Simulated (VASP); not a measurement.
# CmAs (Fm-3m) in VASP: notebook

Runs on CmAs. Level: PBE. Tasks: single point.

All numbers are computed with VASP 6.6.1; they aren't measurements. Logs are shortened: lines on timing, memory, paths and dates and some standing lists are left out, and cuts for length are marked.

## Step 1: The cell of the first run

It takes space group Fm-3m (No. 225, cubic). Conventional cell: a = 6.054 Å, b = 6.054 Å, c = 6.054 Å, α = 90.00°, β = 90.00°, γ = 90.00°. Within 4.0 Å of Cm (site symmetry m-3m) lie 6 As at 3.03 Å. As (site symmetry m-3m) has 6 Cm at 3.03 Å within 4.0 Å.

## Step 2: Single point, PBE, collinear spin

INCAR

```
SYSTEM = CmAs
ALGO = Fast ; EDIFF = 1E-6
ENCUT = 520 ; GGA = PE
ISIF = 2 ; ISMEAR = 0
ISPIN = 2 ; LASPH = .TRUE.
LCHARG = .FALSE. ; LMAXMIX = 6
LORBIT = 11 ; LREAL = .FALSE.
LWAVE = .FALSE. ; MAGMOM = 7 0
NBANDS = 22 ; NELM = 150
PREC = Accurate ; SIGMA = 0.05
```

KPOINTS

```
k-points
0
G
  10 10 10
  0 0 0
```

POSCAR

```
CmAs
1.0
    0.0000000000      3.0271692020      3.0271692020
    3.0271692020      0.0000000000      3.0271692020
    3.0271692020      3.0271692020      0.0000000000
Cm As
1 1
Direct
    0.5000000000      0.5000000000      0.5000000000
    0.0000000000      0.0000000000      0.0000000000
```

Potentials or basis: VASP PAW PBE potentials, release 64 (Cm, As).

Started as:

```console
$ cat potpaw_PBE.64/Cm/POTCAR potpaw_PBE.64/As/POTCAR > POTCAR
$ mpirun -np 1 vasp_std > vasp.out
```

OUTCAR:

```text
SYSTEM = CmAs
   EDIFF = 1E-6
   ENCUT = 520
   GGA = PE
   ISIF = 2
   ISMEAR = 0
   ISPIN = 2
   LASPH = .TRUE.
   LORBIT = 11
   LREAL = .FALSE.
   NELM = 150
   PREC = Accurate

 ion  position               nearest neighbor table
   1  0.500  0.500  0.500-   2 3.03   2 3.03   2 3.03   2 3.03   2 3.03   2 3.03
   2  0.000  0.000  0.000-   1 3.03   1 3.03   1 3.03   1 3.03   1 3.03   1 3.03

  LATTYP: Found a face centered cubic cell.
 ALAT       =     6.0543384040

  Lattice vectors:

 A1 = (   0.0000000000,   3.0271692020,   3.0271692020)
 A2 = (   3.0271692020,   0.0000000000,   3.0271692020)
 A3 = (   3.0271692020,   3.0271692020,   0.0000000000)

Analysis of symmetry for initial positions (statically):
=====================================================================
 Subroutine PRICEL returns:
 Original cell was already a primitive cell.

 Routine SETGRP: Setting up the symmetry group for a
 face centered cubic supercell.

 Subroutine GETGRP returns: Found 48 space group operations
 (whereof 48 operations were pure point group operations)
 out of a pool of 48 trial point group operations.

The static configuration has the point symmetry O_h .

Analysis of symmetry for dynamics (positions and initial velocities):
=====================================================================
 Subroutine PRICEL returns:
 Original cell was already a primitive cell.

 Routine SETGRP: Setting up the symmetry group for a
 face centered cubic supercell.

 Subroutine GETGRP returns: Found 48 space group operations
 (whereof 48 operations were pure point group operations)
 out of a pool of 48 trial point group operations.

The dynamic configuration has the point symmetry O_h .

Analysis of structural, dynamic, and magnetic symmetry:
=====================================================================
 Subroutine PRICEL returns:
 Original cell was already a primitive cell.

 Routine SETGRP: Setting up the symmetry group for a
 face centered cubic supercell.

 Subroutine GETGRP returns: Found 48 space group operations
 (whereof 48 operations were pure point group operations)
 out of a pool of 48 trial point group operations.

The overall configuration has the point symmetry O_h .

 Subroutine INISYM returns: Found 48 space group operations
 (whereof 48 operations are pure point group operations),
 and found     1 'primitive' translations

[... 111 lines left out ...]
   IALGO  =     68    algorithm
   IMIX   =      4    mixing-type and parameters
     AMIX     =   0.40;   BMIX     =  1.00
     AMIX_MAG =   1.60;   BMIX_MAG =  1.00
  volume/ion in A,a.u.               =      27.74       187.20
  Fermi-wavevector in a.u.,A,eV,Ry     =   1.220686  2.306763 20.273703  1.490075
  Thomas-Fermi vector in A             =   2.355895
   LORBIT       =     11    0 simple, 1 ext, 2 COOP (PROOUT), +10 PAW based schemes
   GGA     = PE    functional components
   LHFCALC =     F    Hartree Fock is set to
   AEXX    =    0.0000 exact exchange contribution
   IVDW    =     0    specifies the selected vdW correction
   LEPSILON=     F    determine dielectric tensor
   LRPA    =     F    only Hartree local field effects (RPA)
 spin polarized calculation
 RMM-DIIS sequential band-by-band and
 Gauss-broadening in eV      SIGMA  =   0.05
  energy-cutoff  :      520.00
  volume of cell :       55.48
 maximum number of plane-waves:      1524
   NGX = 15   NGY = 15   NGZ = 15

 number of electron      23.0000000 magnetization       6.9910754

 Free energy of the ion-electron system (eV)
  ---------------------------------------------------
  ext. energy  EPLUGINS =         0.00000000
  ---------------------------------------------------
  free energy    TOTEN  =       -25.02040208 eV

  energy without entropy =      -25.01986398  energy(sigma->0) =      -25.02013303

 E-fermi :   6.8503     XC(G=0): -10.1669

 val. band max:        6.7735196363   @ k =   0.5000   0.5000   0.0000
 cond. band min:       6.8635294026   @ k =   0.5000   0.4000   0.0000
 fundamental gap:      0.0900097662
 Fermi energy:         6.8502830309

 spin component 1

 k-point     1 :       0.0000    0.0000    0.0000
  band No.  band energies     occupation
      1     -45.2934      1.00000
      2     -15.0048      1.00000
      3     -15.0048      1.00000
      4     -15.0048      1.00000
      5      -4.1352      1.00000
      6       3.6339      1.00000
[... 589 lines left out ...]
     21      12.6571      0.00000
     22      15.8986      0.00000

 [... further k-points ...]

 spin component 2

 k-point     1 :       0.0000    0.0000    0.0000
  band No.  band energies     occupation
      1     -41.5640      1.00000
      2     -12.2791      1.00000
      3     -12.2791      1.00000
      4     -12.2791      1.00000
      5      -4.0936      1.00000
      6       6.0323      1.00000
[... 589 lines left out ...]
     21      13.7318      0.00000
     22      16.5613      0.00000

 [... further k-points ...]
[... 5 lines left out ...]
  --------------------------------------------------------------------------------------
  -------------------------------------------------------------------------------------
  Total       -1.4405354     -1.4405354     -1.4405354      0.0000000      0.0000000      0.0000000
  in kB      -41.6001069    -41.6001069    -41.6001069      0.0000000      0.0000000      0.0000000
  external PRESSURE =     -41.6001069 kB  Pullay stress =       0.0000000 kB

 VOLUME and BASIS-vectors are now :
 -----------------------------------------------------------------------------
  energy-cutoff  :      520.00
  volume of cell :       55.48
      direct lattice vectors                 reciprocal lattice vectors
     0.000000000  3.027169202  3.027169202    -0.165170814  0.165170814  0.165170814
     3.027169202  0.000000000  3.027169202     0.165170814 -0.165170814  0.165170814
     3.027169202  3.027169202  0.000000000     0.165170814  0.165170814 -0.165170814

 POSITION                                       TOTAL-FORCE (eV/Angst)
 -----------------------------------------------------------------------------------
      3.02717      3.02717      3.02717         0.000000      0.000000      0.000000
      0.00000      0.00000      0.00000        -0.000000     -0.000000     -0.000000
 -----------------------------------------------------------------------------------
    total drift:                               -0.000000     -0.000000      0.000000

  FREE ENERGIE OF THE ION-ELECTRON SYSTEM (eV)
  ---------------------------------------------------
  free  energy   TOTEN  =       -25.0204020791 eV

  energy  without entropy=      -25.0198639835  energy(sigma->0) =      -25.02013303

 total charge

# of ion       s       p       d       f       tot
--------------------------------------------------
    1        2.150   6.248   0.657   6.994  16.049
    2        1.207   1.602   0.014   0.000   2.823
--------------------------------------------------
tot          3.357   7.850   0.671   6.994  18.872

 magnetization (x)

# of ion       s       p       d       f       tot
--------------------------------------------------
    1        0.021  -0.113   0.154   6.688   6.750
    2       -0.009  -0.083   0.007   0.000  -0.085
--------------------------------------------------
tot          0.013  -0.197   0.161   6.688   6.665
```

Wall time 2.4 min (1 thread of Intel Xeon Platinum 8559C (Emerald Rapids), shared host); peak memory 0.29 GiB.

What came out:

```
Free energy                                           : -25.0204 eV
Pressure                                              : -4.2 GPa
Band gap on the k mesh                                : zero (filled and empty bands overlap)
Net moment                                            : 6.99 μB per cell
Site moments                                          : Cm +6.75; As -0.09 μB
Valence electrons inside the program's atomic spheres : Cm 16.05; As 2.82
```

Caveat: the magnetic or orbital state may not be the lowest; the cell stands under tension; spin-orbit coupling is left out, which moves the levels of the heavy elements.

## Step 3: Single point, PBE, collinear spin

INCAR

```
PREC = Accurate
ENCUT = 520
EDIFF = 1E-7
ISMEAR = 0
SIGMA = 0.05
LREAL = False
LASPH = True
NELM = 150
ALGO = Normal
ISIF = 2
LWAVE = False
LCHARG = True
ISPIN = 2
MAGMOM = 7 -7 0 0
LORBIT = 11
LMAXMIX = 6
GGA = PE
LELF = True
LVHAR = True
NBANDS = 35
```

KPOINTS

```
Automatic mesh
0
Gamma
  10 10 5
```

POSCAR

```
CmAs
1.0
    0.0000000000      2.9647267631      2.9647267631
    5.9294535262      2.9647267631      2.9647267631
    5.9294535262      5.9294535262      0.0000000000
Cm As
2 2
Direct
    0.5000000000      0.5000000000      0.0000000000
    0.5000000000      0.5000000000      0.5000000000
    0.0000000000      0.0000000000      0.0000000000
    0.0000000000      0.0000000000      0.5000000000
```

Potentials or basis: VASP PAW PBE potentials, release 64 (Cm, As).

Started as:

```console
$ cat potpaw_PBE.64/Cm/POTCAR potpaw_PBE.64/As/POTCAR > POTCAR
$ mpirun -np 1 vasp_std > vasp.out
```

OUTCAR:

```text
PREC = Accurate
   ENCUT = 520
   EDIFF = 1E-7
   ISMEAR = 0
   LREAL = False
   LASPH = True
   NELM = 150
   ISIF = 2
   ISPIN = 2
   LORBIT = 11
   GGA = PE

 ion  position               nearest neighbor table
   1  0.500  0.500  0.000-   4 2.96   3 2.96   4 2.96   3 2.96   4 2.96   4 2.96
   2  0.500  0.500  0.500-   3 2.96   3 2.96   4 2.96   4 2.96   3 2.96   3 2.96
   3  0.000  0.000  0.000-   2 2.96   1 2.96   2 2.96   1 2.96   2 2.96   2 2.96
   4  0.000  0.000  0.500-   1 2.96   1 2.96   2 2.96   2 2.96   1 2.96   1 2.96

  LATTYP: Found a simple tetragonal cell.
 ALAT       =     4.1927567971
 C/A-ratio  =     1.4142135624

  Lattice vectors:

 A1 = (   0.0000000000,  -2.9647267631,   2.9647267631)
 A2 = (   0.0000000000,  -2.9647267631,  -2.9647267631)
 A3 = (   5.9294535262,   0.0000000000,   0.0000000000)

Analysis of symmetry for initial positions (statically):
=====================================================================
 Subroutine PRICEL returns following result:

  LATTYP: Found a face centered cubic cell.
 ALAT       =     5.9294535262
[... 12 lines left out ...]
 Subroutine GETGRP returns: Found 16 space group operations
 (whereof 16 operations were pure point group operations)
 out of a pool of 16 trial point group operations.

The static configuration has the point symmetry D_4h.

Analysis of symmetry for dynamics (positions and initial velocities):
=====================================================================
 Subroutine PRICEL returns following result:

  LATTYP: Found a face centered cubic cell.
 ALAT       =     5.9294535262
[... 12 lines left out ...]
 Subroutine GETGRP returns: Found 16 space group operations
 (whereof 16 operations were pure point group operations)
 out of a pool of 16 trial point group operations.

The dynamic configuration has the point symmetry D_4h.

Analysis of structural, dynamic, and magnetic symmetry:
=====================================================================
 Subroutine PRICEL returns following result:

  LATTYP: Found a face centered cubic cell.
 ALAT       =     5.9294535262
[... 12 lines left out ...]
 Subroutine GETGRP returns: Found 16 space group operations
 (whereof 16 operations were pure point group operations)
 out of a pool of 16 trial point group operations.

The overall configuration has the point symmetry D_4h.

 Subroutine INISYM returns: Found 16 space group operations
 (whereof 16 operations are pure point group operations),
 and found     2 'primitive' translations

----------------------------------------------------------------------------------------

                                     Primitive cell

  volume of cell :      52.1176

  direct lattice vectors                    reciprocal lattice vectors
    -2.964726763  2.964726763 -0.000000000    -0.168649606  0.168649606 -0.168649606
    -2.964726763  0.000000000  2.964726763    -0.168649606 -0.168649606  0.168649606
     0.000000000  2.964726763  2.964726763     0.168649606  0.168649606  0.168649606

  length of vectors
     4.192756797  4.192756797  4.192756797     0.292109686  0.292109686  0.292109686

  position of ions in fractional coordinates (direct lattice)
     0.500000000  0.500000000  0.500000000
     0.000000000  0.000000000  0.000000000

  ion indices of the primitive-cell ions
   primitive index   ion index
                 1           1
                 2           3
[... 65 lines left out ...]
   ICHARG =      2    charge: 1-file 2-atom 10-const
   ISPIN  =      2    spin polarized calculation?
   LNONCOLLINEAR =      F non collinear calculations
   LSORBIT =      F    spin-orbit coupling
   LASPH  =      T    aspherical Exc in radial PAW
   ENCUT  =  520.0 eV  38.22 Ry    6.18 a.u.   7.80 13.50 15.59*2*pi/ulx,y,z
   NELM   =    150;   NELMIN=  2; NELMDL= -5     # of ELM steps
   EDIFF  = 0.1E-06   stopping-criterion for ELM
   LREAL  =      F    real-space projection
   EDIFFG = 0.1E-05   stopping-criterion for IOM
   NSW    =      0    number of steps for IOM
   IBRION =     -1    ionic relax: 0-MD 1-quasi-New 2-CG
   NFREE  =      0    steps in history (QN), initial steepest desc. (CG)
   ISIF   =      2    stress and relaxation
   ISYM   =      2    0-nonsym 1-usesym 2-fastsym
   POTIM  = 0.5000    time-step for ionic-motion
   TEBEG  =    0.0;   TEEND  =   0.0 temperature during run
   PSTRESS=    0.0 pullay stress
   NELECT =      46.0000    total number of electrons
   NUPDOWN=      -1.0000    fix difference up-down
   EMIN   =  10.00;   EMAX   =-10.00  energy-range for DOS
[... 5 lines left out ...]
     AMIX     =   0.40;   BMIX     =  1.00
     AMIX_MAG =   1.60;   BMIX_MAG =  1.00
  volume/ion in A,a.u.               =      26.06       175.85
  Fermi-wavevector in a.u.,A,eV,Ry     =   1.246396  2.355347 21.136697  1.553503
  Thomas-Fermi vector in A             =   2.380575
   LORBIT       =     11    0 simple, 1 ext, 2 COOP (PROOUT), +10 PAW based schemes
   GGA     = PE    functional components
   LHFCALC =     F    Hartree Fock is set to
   AEXX    =    0.0000 exact exchange contribution
   IVDW    =     0    specifies the selected vdW correction
   LEPSILON=     F    determine dielectric tensor
   LRPA    =     F    only Hartree local field effects (RPA)
 spin polarized calculation
 Gauss-broadening in eV      SIGMA  =   0.05
  energy-cutoff  :      520.00
  volume of cell :      104.24
 maximum number of plane-waves:      2831
   NGX = 15   NGY = 27   NGZ = 31

 number of electron      46.0000001 magnetization       0.0000000

 number of electron      46.0000001 magnetization      -0.0000000

 Free energy of the ion-electron system (eV)
  ---------------------------------------------------
  ext. energy  EPLUGINS =         0.00000000
  ---------------------------------------------------
  free energy    TOTEN  =       -50.11742941 eV

  energy without entropy =      -50.11693257  energy(sigma->0) =      -50.11718099

 E-fermi :   7.2260     XC(G=0): -10.4683

 val. band max:        7.1858161540   @ k =   0.1000   0.0000   0.0000
 cond. band min:       7.2569622194   @ k =   0.0000   0.0000   0.0000
 fundamental gap:      0.0711460654
 Fermi energy:         7.2260194572

 spin component 1

 k-point     1 :       0.0000    0.0000    0.0000
  band No.  band energies     occupation
      1     -44.5027      1.00000
      2     -40.8042      1.00000
      3     -14.3553      1.00000
      4     -14.2834      1.00000
      5     -14.2834      1.00000
      6     -11.7050      1.00000
[... 901 lines left out ...]
     34      11.1453      0.00000
     35      11.8203      0.00000

 [... further k-points ...]

 spin component 2

 k-point     1 :       0.0000    0.0000    0.0000
  band No.  band energies     occupation
      1     -44.5027      1.00000
      2     -40.8042      1.00000
      3     -14.3553      1.00000
      4     -14.2834      1.00000
      5     -14.2834      1.00000
      6     -11.7050      1.00000
[... 901 lines left out ...]
     34      11.1453      0.00000
     35      11.8200      0.00000

 [... further k-points ...]
[... 5 lines left out ...]
  --------------------------------------------------------------------------------------
  -------------------------------------------------------------------------------------
  Total        0.0664878     -0.4568270     -0.4568270      0.0000000     -0.0000000     -0.0000000
  in kB        1.0219712     -7.0217973     -7.0217973      0.0000000     -0.0000000     -0.0000000
  external PRESSURE =      -4.3405411 kB  Pullay stress =       0.0000000 kB

 VOLUME and BASIS-vectors are now :
 -----------------------------------------------------------------------------
  energy-cutoff  :      520.00
  volume of cell :      104.24
      direct lattice vectors                 reciprocal lattice vectors
     0.000000000  2.964726763  2.964726763    -0.168649606  0.168649606  0.168649606
     5.929453526  2.964726763  2.964726763     0.168649606 -0.168649606  0.168649606
     5.929453526  5.929453526  0.000000000     0.000000000  0.168649606 -0.168649606

 POSITION                                       TOTAL-FORCE (eV/Angst)
 -----------------------------------------------------------------------------------
      2.96473      2.96473      2.96473        -0.000000      0.000000      0.000000
      5.92945      5.92945      2.96473         0.000000     -0.000000     -0.000000
      0.00000      0.00000      0.00000        -0.000000     -0.000000     -0.000000
      2.96473      2.96473      0.00000        -0.000000     -0.000000     -0.000000
 -----------------------------------------------------------------------------------
    total drift:                               -0.000000     -0.000000     -0.000000

  FREE ENERGIE OF THE ION-ELECTRON SYSTEM (eV)
  ---------------------------------------------------
  free  energy   TOTEN  =       -50.1174294105 eV

  energy  without entropy=      -50.1169325723  energy(sigma->0) =      -50.11718099

 total charge

# of ion       s       p       d       f       tot
--------------------------------------------------
    1        2.153   6.261   0.712   6.998  16.124
    2        2.153   6.261   0.712   6.998  16.124
    3        1.209   1.630   0.018   0.000   2.857
    4        1.209   1.630   0.018   0.000   2.857
--------------------------------------------------
tot          6.725  15.784   1.459  13.996  37.963

 magnetization (x)

# of ion       s       p       d       f       tot
--------------------------------------------------
    1        0.024  -0.105   0.125   6.651   6.694
    2       -0.024   0.105  -0.125  -6.651  -6.694
    3        0.004   0.042  -0.003   0.000   0.042
    4       -0.004  -0.042   0.003   0.000  -0.042
--------------------------------------------------
tot          0.000   0.000  -0.000   0.000  -0.000
```

OSZICAR:

```text
N       E                     dE             d eps       ncg     rms          rms(c)
DAV:   1     0.390614091933E+03    0.39061E+03   -0.20282E+04  8828   0.162E+03
DAV:   2     0.322584361688E+02   -0.35836E+03   -0.33063E+03 10264   0.351E+02
[... 29 lines left out ...]
DAV:  32    -0.501174332082E+02   -0.18385E-04   -0.18211E-04 15484   0.100E-01    0.171E-02
DAV:  33    -0.501174342170E+02   -0.10089E-05   -0.19546E-05 11717   0.212E-02    0.648E-02
DAV:  34    -0.501174304417E+02    0.37753E-05   -0.60616E-06 12532   0.330E-02    0.442E-02
DAV:  35    -0.501174299446E+02    0.49707E-06   -0.21643E-06 14721   0.770E-03    0.249E-02
DAV:  36    -0.501174296209E+02    0.32377E-06   -0.65307E-07 14063   0.678E-03    0.817E-03
DAV:  37    -0.501174295091E+02    0.11177E-06   -0.20136E-07  6006   0.479E-03    0.126E-02
DAV:  38    -0.501174294105E+02    0.98617E-07   -0.43087E-07 10949   0.639E-03
   1 F= -.50117429E+02 E0= -.50117181E+02  d E =-.496838E-03  mag=     0.0000
```

stdout:

```text
POSCAR found type information on POSCAR CmAs
 POSCAR found :  2 types and       4 ions
 scaLAPACK will be used
 LDA part: xc-table for (Slater+PW92), standard interpolation
 POSCAR, INCAR and KPOINTS ok, starting setup
 FFT: planning ... GRIDC
 FFT: planning ... GRID_SOFT
 FFT: planning ... GRID
 WAVECAR not read
 entering main loop
```

It took 26 min on 1 thread of Intel Xeon Platinum 8559C (Emerald Rapids), shared host; peak memory 0.67 GiB.

What came out:

- Free energy: -50.1174 eV
- Pressure: -0.4 GPa
- Band gap on the k mesh: zero (filled and empty bands overlap)
- Net moment: 0.00 μB per cell
- Site moments: Cm +6.69, -6.69; As +0.04, -0.04 μB
- Valence electrons inside the program's atomic spheres: Cm 16.12; As 2.86

Caveat: the magnetic or orbital state may not be the lowest; spin-orbit coupling is left out, which moves the levels of the heavy elements.

The gap in the log of VASP goes by the Fermi energy; the results here count the filled bands.